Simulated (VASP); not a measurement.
# MgPb2N2 (P-3m1) in VASP: notebook

The runs below take MgPb2N2 through single point, with PBE.

Program: VASP 6.6.1. These are calculated values, not measurements. Logs are shortened: lines on timing, memory, paths and dates and some standing lists are left out, and cuts for length are marked.

## (1) The cell of the first run

It takes space group P-3m1 (No. 164, trigonal). Conventional cell: a = 3.392 Å, b = 3.392 Å, c = 9.235 Å, α = 90.00°, β = 90.00°, γ = 120.00°. Mg (site symmetry -3m) has 6 N at 2.34 Å within 3.1 Å. Pb (site symmetry 3m) has 3 N at 2.39 Å and 3 Mg at 3.29 Å and 6 Pb at 3.39 Å within 3.4 Å. N (site symmetry 3m) has 3 Mg at 2.34 Å and 3 Pb at 2.39 Å and 9 N at 3.22 to 3.39 Å within 3.4 Å.

## (2) Single point, PBE

Input file INCAR:

```
ALGO = Normal ; EDIFF = 1E-6
ENCUT = 600 ; GGA = PE
GGA_COMPAT = False ; ISIF = 2
ISMEAR = -1 ; LASPH = True
LCHARG = False ; LREAL = False
LWAVE = False ; NBANDS = 28
NELM = 120 ; PREC = Accurate
SIGMA = 0.1
```

Input file KPOINTS:

```
k-points
0
Gamma
  3 3 1
```

Input file POSCAR:

```
MgPb2N2
1.0
    3.3917440000      0.0000000000      0.0000000000
   -1.6958720000      2.9373364671      0.0000000000
    0.0000000000      0.0000000000      9.2349600000
Mg Pb N
1 2 2
Direct
    0.0000000000      0.0000000000      0.0000000000
    0.6666670000      0.3333330000      0.2865500000
    0.3333330000      0.6666670000      0.7134500000
    0.6666670000      0.3333330000      0.8618210000
    0.3333330000      0.6666670000      0.1381790000
```

Potentials or basis: VASP PAW PBE potentials, release 64 (Mg, Pb_d, N).

Run with:

```console
cat potpaw_PBE.64/Mg/POTCAR potpaw_PBE.64/Pb_d/POTCAR potpaw_PBE.64/N/POTCAR > POTCAR
mpirun -np 1 vasp_std > vasp.out
```

OUTCAR:

```text
EDIFF = 1E-6
   ENCUT = 600
   GGA = PE
   ISIF = 2
   ISMEAR = -1
   LASPH = True
   LREAL = False
   NELM = 120
   PREC = Accurate

 ion  position               nearest neighbor table
   1  0.000  0.000  0.000-   4 2.34   5 2.34   5 2.34   4 2.34   4 2.34   5 2.34   2 3.29   3 3.29
                             3 3.29   2 3.29   3 3.29   2 3.29
   2  0.667  0.333  0.287-   5 2.39   5 2.39   5 2.39   1 3.29   1 3.29   1 3.29
   3  0.333  0.667  0.713-   4 2.39   4 2.39   4 2.39   1 3.29   1 3.29   1 3.29
   4  0.667  0.333  0.862-   1 2.34   1 2.34   1 2.34   3 2.39   3 2.39   3 2.39
   5  0.333  0.667  0.138-   1 2.34   1 2.34   1 2.34   2 2.39   2 2.39   2 2.39

  LATTYP: Found a hexagonal cell.
 ALAT       =     3.3917440000
 C/A-ratio  =     2.7227762473

  Lattice vectors:

 A1 = (   3.3917440000,   0.0000000000,   0.0000000000)
 A2 = (  -1.6958720000,   2.9373364671,   0.0000000000)
 A3 = (   0.0000000000,   0.0000000000,   9.2349600000)

Analysis of symmetry for initial positions (statically):
=====================================================================
 Subroutine PRICEL returns:
 Original cell was already a primitive cell.

 Routine SETGRP: Setting up the symmetry group for a
 hexagonal supercell.

 Subroutine GETGRP returns: Found 12 space group operations
 (whereof 12 operations were pure point group operations)
 out of a pool of 24 trial point group operations.

The static configuration has the point symmetry D_3d.

Analysis of symmetry for dynamics (positions and initial velocities):
=====================================================================
 Subroutine PRICEL returns:
 Original cell was already a primitive cell.

 Routine SETGRP: Setting up the symmetry group for a
 hexagonal supercell.

 Subroutine GETGRP returns: Found 12 space group operations
 (whereof 12 operations were pure point group operations)
 out of a pool of 24 trial point group operations.

The dynamic configuration has the point symmetry D_3d.

 Subroutine INISYM returns: Found 12 space group operations
 (whereof 12 operations are pure point group operations),
 and found     1 'primitive' translations

----------------------------------------------------------------------------------------

                                     Primitive cell

  volume of cell :      92.0051

  direct lattice vectors                    reciprocal lattice vectors
     3.391744000  0.000000000  0.000000000     0.294833572  0.170222242  0.000000000
    -1.695872000  2.937336467  0.000000000     0.000000000  0.340444485  0.000000000
     0.000000000  0.000000000  9.234960000     0.000000000  0.000000000  0.108284172

  length of vectors
     3.391744000  3.391744000  9.234960000     0.340444485  0.340444485  0.108284172

  position of ions in fractional coordinates (direct lattice)
     0.000000000  0.000000000  0.000000000
     0.666667000  0.333333000  0.286550000
     0.333333000  0.666667000  0.713450000
     0.666667000  0.333333000  0.861821000
     0.333333000  0.666667000  0.138179000

  ion indices of the primitive-cell ions
   primitive index   ion index
                 1           1
                 2           2
                 3           3
                 4           4
                 5           5

----------------------------------------------------------------------------------------

 KPOINTS: k-points

Automatic generation of k-mesh.
 Grid dimensions read from file:
 generate k-points for:    3    3    1

 Generating k-lattice:

  Cartesian coordinates                     Fractional coordinates (reciprocal lattice)
     0.098277857  0.056740747  0.000000000     0.333333333 -0.000000000  0.000000000
     0.000000000  0.113481495  0.000000000     0.000000000  0.333333333  0.000000000
     0.000000000  0.000000000  0.108284172     0.000000000  0.000000000  1.000000000

  Length of vectors
     0.113481495  0.113481495  0.108284172

  Shift w.r.t. Gamma in fractional coordinates (k-lattice)
     0.000000000  0.000000000  0.000000000

 Subroutine IBZKPT returns following result:
 ===========================================

 Found      3 irreducible k-points:

 Following reciprocal coordinates:
            Coordinates               Weight
  0.000000  0.000000  0.000000      1.000000
  0.333333  0.000000  0.000000      6.000000
  0.333333  0.333333  0.000000      2.000000
   k-points           NKPTS =      3   k-points in BZ     NKDIM =      3   number of bands    NBANDS=     28
   number of dos      NEDOS =    301   number of ions     NIONS =      5
   total plane-waves  NPLWV =  62720
   dimension x,y,z NGX =    28 NGY =   28 NGZ =   80
   dimension x,y,z NGXF=    56 NGYF=   56 NGZF=  160
   ions per type =               1   2   2
   NGX,Y,Z   is equivalent  to a cutoff of  13.72, 13.72, 14.40 a.u.
   NGXF,Y,Z  is equivalent  to a cutoff of  27.45, 27.45, 28.80 a.u.
 SYSTEM =  unknown system
   PREC   = accura    normal or accurate (medium, high low for compatibility)
   ISTART =      0    job   : 0-new  1-cont  2-samecut
   ICHARG =      2    charge: 1-file 2-atom 10-const
   ISPIN  =      1    spin polarized calculation?
   LNONCOLLINEAR =      F non collinear calculations
   LSORBIT =      F    spin-orbit coupling
   LASPH  =      T    aspherical Exc in radial PAW
   ENCUT  =  600.0 eV  44.10 Ry    6.64 a.u.   6.77  6.77 18.44*2*pi/ulx,y,z
   NELM   =    120;   NELMIN=  2; NELMDL= -5     # of ELM steps
   EDIFF  = 0.1E-05   stopping-criterion for ELM
   LREAL  =      F    real-space projection
   EDIFFG = 0.1E-04   stopping-criterion for IOM
   NSW    =      0    number of steps for IOM
   IBRION =     -1    ionic relax: 0-MD 1-quasi-New 2-CG
   NFREE  =      0    steps in history (QN), initial steepest desc. (CG)
   ISIF   =      2    stress and relaxation
   ISYM   =      2    0-nonsym 1-usesym 2-fastsym
   POTIM  = 0.5000    time-step for ionic-motion
   TEBEG  =    0.0;   TEEND  =   0.0 temperature during run
   PSTRESS=    0.0 pullay stress
   NELECT =      40.0000    total number of electrons
   NUPDOWN=      -1.0000    fix difference up-down
   EMIN   =  10.00;   EMAX   =-10.00  energy-range for DOS
   EFERMI =   0.00;   METHOD = LEGACY
   ISMEAR =    -1;   SIGMA  =   0.10  broadening in eV -4-tet -1-fermi 0-gaus
   EFERMI_NEDOS =   21; number of points for ismear=-14 and -15
   IALGO  =     38    algorithm
   IMIX   =      4    mixing-type and parameters
     AMIX     =   0.40;   BMIX     =  1.00
     AMIX_MAG =   1.60;   BMIX_MAG =  1.00
  volume/ion in A,a.u.               =      18.40       124.18
  Fermi-wavevector in a.u.,A,eV,Ry     =   1.240198  2.343634 20.926987  1.538090
  Thomas-Fermi vector in A             =   2.374649
   LORBIT       =      0    0 simple, 1 ext, 2 COOP (PROOUT), +10 PAW based schemes
   GGA     = PE    functional components
   LHFCALC =     F    Hartree Fock is set to
   AEXX    =    0.0000 exact exchange contribution
   IVDW    =     0    specifies the selected vdW correction
   LEPSILON=     F    determine dielectric tensor
   LRPA    =     F    only Hartree local field effects (RPA)
 non-spin polarized calculation
  energy-cutoff  :      600.00
  volume of cell :       92.01
 maximum number of plane-waves:      3080
 NGX is ok and might be reduce to    28

 number of electron      40.0000002 magnetization

 Free energy of the ion-electron system (eV)
  ---------------------------------------------------
  ext. energy  EPLUGINS =         0.00000000
  ---------------------------------------------------
  free energy    TOTEN  =       -24.46130337 eV

  energy without entropy =      -24.44999588  energy(sigma->0) =      -24.45564963

 E-fermi :   6.1096     XC(G=0): -10.0771

 val. band max:        5.8427348133   @ k =   0.0000   0.0000   0.0000
 cond. band min:       6.3863950902   @ k =   0.0000   0.0000   0.0000
 fundamental gap:      0.5436602768
 Fermi energy:         6.1096426662

 k-point     1 :       0.0000    0.0000    0.0000
  band No.  band energies     occupation
      1     -10.8751      2.00000
      2     -10.8751      2.00000
      3     -10.8744      2.00000
      4     -10.8744      2.00000
      5     -10.8506      2.00000
      6     -10.8449      2.00000
[... 20 lines left out ...]
     27      13.5719      0.00000
     28      15.2688      0.00000

 k-point     2 :       0.3333    0.0000    0.0000
  band No.  band energies     occupation
      1     -11.1140      2.00000
      2     -11.1062      2.00000
      3     -10.8393      2.00000
      4     -10.8312      2.00000
      5     -10.6454      2.00000
      6     -10.6404      2.00000
[... 20 lines left out ...]
     27      13.1852      0.00000
     28      13.7846      0.00000

 k-point     3 :       0.3333    0.3333    0.0000
  band No.  band energies     occupation
      1     -11.0769      2.00000
      2     -11.0769      2.00000
      3     -10.7560      2.00000
      4     -10.7417      2.00000
      5     -10.7146      2.00000
      6     -10.7116      2.00000
[... 20 lines left out ...]
     27      13.2179      0.00000
     28      13.7085      0.00000

------------------------ aborting loop because EDIFF is reached ----------------------------------------

  FORCE on cell =-STRESS in cart. coord.  units (eV):
  Direction    XX          YY          ZZ          XY          YZ          ZX
  --------------------------------------------------------------------------------------
  -------------------------------------------------------------------------------------
  Total        0.7115910      0.7115910     -1.0903955     -0.0000000      0.0000000      0.0000000
  in kB       12.3916538     12.3916538    -18.9881580     -0.0000000      0.0000000      0.0000000
  external PRESSURE =       1.9317165 kB  Pullay stress =       0.0000000 kB

 VOLUME and BASIS-vectors are now :
 -----------------------------------------------------------------------------
  energy-cutoff  :      600.00
  volume of cell :       92.01
      direct lattice vectors                 reciprocal lattice vectors
     3.391744000  0.000000000  0.000000000     0.294833572  0.170222242  0.000000000
    -1.695872000  2.937336467  0.000000000     0.000000000  0.340444485  0.000000000
     0.000000000  0.000000000  9.234960000     0.000000000  0.000000000  0.108284172

 POSITION                                       TOTAL-FORCE (eV/Angst)
 -----------------------------------------------------------------------------------
      0.00000      0.00000      0.00000         0.000000      0.000000     -0.000000
      1.69587      0.97911      2.64628        -0.000000      0.000000     -0.104573
     -0.00000      1.95823      6.58868         0.000000     -0.000000      0.104573
      1.69587      0.97911      7.95888         0.000000     -0.000000      0.110520
     -0.00000      1.95823      1.27608        -0.000000      0.000000     -0.110520
 -----------------------------------------------------------------------------------
    total drift:                                0.000000      0.000000      0.000000

  FREE ENERGIE OF THE ION-ELECTRON SYSTEM (eV)
  ---------------------------------------------------
  free  energy   TOTEN  =       -24.4613033744 eV

  energy  without entropy=      -24.4499958834  energy(sigma->0) =      -24.45564963
```

Wall time 22 s (1 thread of Intel Xeon 8481C, shared host); peak memory 0.23 GiB.

What came out:

| Item | Value |
| --- | --- |
| Free energy | -24.4613 eV |
| Pressure | 0.2 GPa |
| Largest force | 0.111 eV/Å |
| Band gap on the k mesh | 0.54 eV |

Forces in eV/Å, atoms in the order of the input:
```
Mg   0.000  0.000  0.000
Pb   0.000  0.000 -0.105
Pb   0.000  0.000  0.105
N    0.000  0.000  0.111
N    0.000  0.000 -0.111
```

Stress tensor (GPa, compression positive):
```
 1.24  0.00  0.00
 0.00  1.24  0.00
 0.00  0.00 -1.90
```

Caveat: the k points lie up to 0.71 Å⁻¹ apart; spin-orbit coupling is left out, which moves the levels of the heavy elements.

## (3) Single point, PBE

Input file INCAR:

```
PREC = Accurate
ENCUT = 600
EDIFF = 1E-6
ISMEAR = -1
SIGMA = 0.1
LREAL = F
LASPH = T
NELM = 120
ALGO = Normal
ISIF = 2
LWAVE = F
LCHARG = F
GGA = PE
NBANDS = 28
GGA_COMPAT = F
```

Input file KPOINTS:

```
regular mesh
0
Gamma
  6 6 2
```

POSCAR is that of step 2.

Potentials or basis: VASP PAW PBE potentials, release 64 (Mg, Pb_d, N).

Run with:

```console
cat potpaw_PBE.64/Mg/POTCAR potpaw_PBE.64/Pb_d/POTCAR potpaw_PBE.64/N/POTCAR > POTCAR
mpirun -np 1 vasp_std > vasp.out
```

Wall time 44 s (1 thread of Intel Xeon 8481C, shared host); peak memory 0.26 GiB.

The run converged. Its results:

```
Free energy            : -25.0293 eV
Pressure               : -0.3 GPa
Largest force          : 0.032 eV/Å
Band gap on the k mesh : 0.62 eV
```

Forces on the atoms (eV/Å):
```
Mg   0.000  0.000  0.000
Pb   0.000  0.000 -0.032
Pb   0.000  0.000  0.032
N    0.000  0.000 -0.019
N    0.000  0.000  0.019
```

Levels at points of the mesh, in eV from the valence-band top:
| k point | band 18 | band 19 | band 20 | band 21 | band 22 | band 23 |
| --- | --- | --- | --- | --- | --- | --- |
| (0.00, 0.00, 0.00) | -0.64 | -0.64 | 0.00 | 0.62 | 2.76 | 7.10 |
| (0.50, 0.00, 0.00) | -2.02 | -1.56 | -1.25 | 0.94 | 1.50 | 4.00 |
| (0.00, 0.00, 0.50) | -0.96 | -0.64 | -0.64 | 1.69 | 2.52 | 7.03 |
| (0.50, 0.00, 0.50) | -2.01 | -1.58 | -1.32 | 0.67 | 2.09 | 3.40 |

Caveat: spin-orbit coupling is left out, which moves the levels of the heavy elements. A k mesh can miss the band edges.
